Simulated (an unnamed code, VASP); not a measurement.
**Sn2C3: VASP beside the unnamed code**

```
CELL_PARAMETERS angstrom
3.39946 1.96268 5.96101
-3.39946 1.96268 5.96101
0.00000 -3.92536 5.96101
ATOMIC_POSITIONS crystal
Sn 0.49053 0.49053 0.49053
Sn 0.54456 0.02600 0.54456
Sn 0.02600 0.54456 0.54456
Sn 0.54456 0.54456 0.02600
C 0.77785 0.98506 0.19148
C 0.98506 0.19148 0.77785
C 0.19148 0.77785 0.98506
C 0.19148 0.98506 0.77785
C 0.77785 0.19148 0.98506
C 0.98506 0.77785 0.19148
```

Alike in both runs: functional PBE; k mesh 6 × 6 × 6; occupations gaussian, width 0.02 eV; no spin polarisation.

The unnamed code relaxed the structure, and its values are those at the end. VASP's run is a single point on that final structure, the one shown.

|  | VASP | unnamed code |
| --- | --- | --- |
| version | VASP 6.6.1 | unnamed code |
| potentials or method | VASP PAW PBE potentials, release 64 (Sn_d, C) | scalar-relativistic, plane waves, PAW |
| plane-wave cutoff (eV) | 520 | 420 |
| valence electrons in the cell | 80 | 80 |

The unnamed code gave:

| Property | Result |
| --- | --- |
| gap on the k mesh at the Fermi level (eV) | 1.13 |
| least direct gap on the mesh (eV) | 1.24 |
| pressure (GPa) | 0.0 |
| rms of the force components (eV/Å) | 0.001 |

What did VASP give for the same quantities?

gap on the k mesh at the Fermi level (eV): 1.12; least direct gap on the mesh (eV): 1.23; pressure (GPa): 0.1; rms of the force components (eV/Å): 0.023.

Time and hardware:

|  | VASP | unnamed code |
| --- | --- | --- |
| wall time | not given | 14 min |
| run on | 1 core | 1 thread |
| processor | Intel Xeon Platinum 8488C (Sapphire Rapids) | Intel Xeon at 2.5 GHz (Skylake/Cascade Lake) |
| launch command | `mpirun -np 1 vasp_std > vasp.out` | `dft run input.yaml --threads 1 --pin off --max-ram 2560MiB --backend cpu --events-out ev --progress --plain --runs-dir out` |

Each time is that of a single run on a host shared with other jobs, which can slow it. The unnamed code's time covers its whole relaxation, of 12 steps. The unnamed code was a development build. These times show the scale of the cost.
